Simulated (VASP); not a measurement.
Here is a VASP 6.6.1 calculation.

File INCAR:

```
SYSTEM = Si17N24
  PREC = Accurate
  ENCUT = 520
  EDIFF = 1E-6
  ISMEAR = -1
  SIGMA = 0.01
  LREAL = Auto
  LASPH = .TRUE.
  NELM = 200
  ALGO = Normal
  ISIF = 2
  LWAVE = .FALSE.
  LCHARG = .FALSE.
  ISPIN = 2
  MAGMOM = 0 0 0 0 0 0 0 0 0 0 0 0 0 0 0 0 0 0.01 0.25 0 0.1 0 0.1 0.11 0 0 0 0 0 0 0.01 0 0 0.02 0 0 0 0 0.09 0 0
  LORBIT = 11
  NUPDOWN = 1.0
  GGA = PE
  NELECT = 191.0
  NBANDS = 124
  GGA_COMPAT = .FALSE.
```

File KPOINTS:

```
Automatic mesh
0
Gamma
  1 1 1
  0.25 0.25 0.25
```

Contents of POSCAR:

```
Si17N24
1.0
    7.6633883300      0.0000000000      0.0000000000
   -3.8316941700      6.6366889800      0.0000000000
    0.0000000000      0.0000000000      8.7784169900
Si N
17 24
Direct
    0.2323708146      0.8309326612      0.2440768453
    0.4021467239      0.2300618780      0.4115525466
    0.8250180493      0.5926694563      0.0838917355
    0.1806111773      0.4024266211      0.2510526224
    0.5870382497      0.7606915302      0.2499847423
    0.7673156534      0.1709467971      0.0835987708
    0.2320989600      0.8251890891      0.5832158180
    0.8235827519      0.5906981816      0.4164890271
    0.1732422106      0.3997123437      0.5830051405
    0.5912995329      0.7659963814      0.5832464828
    0.7652992746      0.1734511965      0.4154993838
    0.2314392241      0.8306808841      0.9223186922
    0.4008581628      0.2297221751      0.7550847062
    0.8228822268      0.5902104360      0.7504136883
    0.1792795942      0.4030124965      0.9141863987
    0.5868045280      0.7607187230      0.9166347792
    0.7644276916      0.1731561631      0.7508936031
    0.3300616115      0.6660723983      0.2527566182
    0.6989957169      0.3430730176      0.0850295375
    0.9681817514      0.6772138253      0.2540027607
    0.2957664735      0.9609217493      0.0830562920
    0.6717648165      0.7029535665      0.0833279388
    0.3368746247      0.3153874286      0.2643581115
    0.0349310545      0.3213465645      0.0826449582
    0.7016900191      0.0244937109      0.2516023932
    0.3312872931      0.6628167470      0.5833854429
    0.6646460840      0.3311488687      0.4199963855
    0.9679726451      0.6696941169      0.5834830979
    0.3018256479      0.9674816894      0.4173619705
    0.6706477636      0.7005412459      0.4185403313
    0.3252606218      0.2909859102      0.5830063628
    0.0255130920      0.3324377034      0.4176651291
    0.6982068561      0.0274958983      0.5831636526
    0.3296455468      0.6665771341      0.9135346441
    0.6634719829      0.3306657160      0.7473360693
    0.9672917379      0.6757631318      0.9130445125
    0.3006076714      0.9673656084      0.7492273117
    0.6708900371      0.7010927820      0.7481968559
    0.3356931801      0.3169741875      0.9010148483
    0.0243451596      0.3329710320      0.7476667971
    0.7013888566      0.0247358326      0.9150873752
```

Potentials or basis: VASP PAW PBE potentials, release 64 (Si, N).

Launch:

```bash
$ cat potpaw_PBE.64/Si/POTCAR potpaw_PBE.64/N/POTCAR > POTCAR
$ mpirun -np 1 vasp_std > vasp.out
```

Problem. Estimate the largest force.

Solution. 0.182 eV/Å.

Forces in eV/Å, atoms in the order of the input:
```
Si  -0.028 -0.013 -0.070
Si  -0.082  0.066 -0.052
Si   0.015  0.102 -0.053
Si   0.038 -0.007  0.000
Si   0.033 -0.116  0.018
Si   0.174 -0.020 -0.051
Si  -0.076 -0.092  0.023
Si  -0.020 -0.037  0.028
Si  -0.014  0.029 -0.017
Si   0.028 -0.085  0.016
Si   0.108  0.107  0.021
Si  -0.006 -0.025  0.061
Si  -0.054  0.111  0.017
Si  -0.006 -0.031 -0.026
Si  -0.013  0.073  0.009
Si  -0.008 -0.111 -0.006
Si   0.091  0.108 -0.011
N   -0.087 -0.021  0.019
N   -0.076  0.025 -0.034
N    0.033  0.006 -0.135
N    0.060 -0.003  0.042
N    0.000  0.003 -0.005
N   -0.047  0.050  0.098
N   -0.135 -0.084  0.073
N   -0.023  0.108  0.003
N   -0.018  0.000 -0.012
N    0.062  0.004 -0.012
N    0.082  0.101 -0.001
N    0.015 -0.090  0.020
N   -0.014  0.021 -0.006
N    0.068 -0.009  0.013
N   -0.138 -0.107 -0.010
N   -0.034  0.062  0.002
N   -0.051 -0.034 -0.030
N    0.064  0.014  0.019
N    0.038  0.033  0.149
N    0.022 -0.092 -0.032
N   -0.011  0.003 -0.016
N    0.130 -0.050 -0.099
N   -0.099 -0.106  0.037
N   -0.022  0.109  0.009
```

Caveat: the k points lie up to 0.47 Å⁻¹ apart; the cell carries a net charge on a neutralising background, which shifts energy and pressure; the total moment is fixed, so each spin has its own Fermi level and the state may be an excited one.

Time and hardware: the PBE single point behind this (41 atoms in its input) took 42 min on one MPI rank of virtual AMD Turin. The host was shared with other jobs.
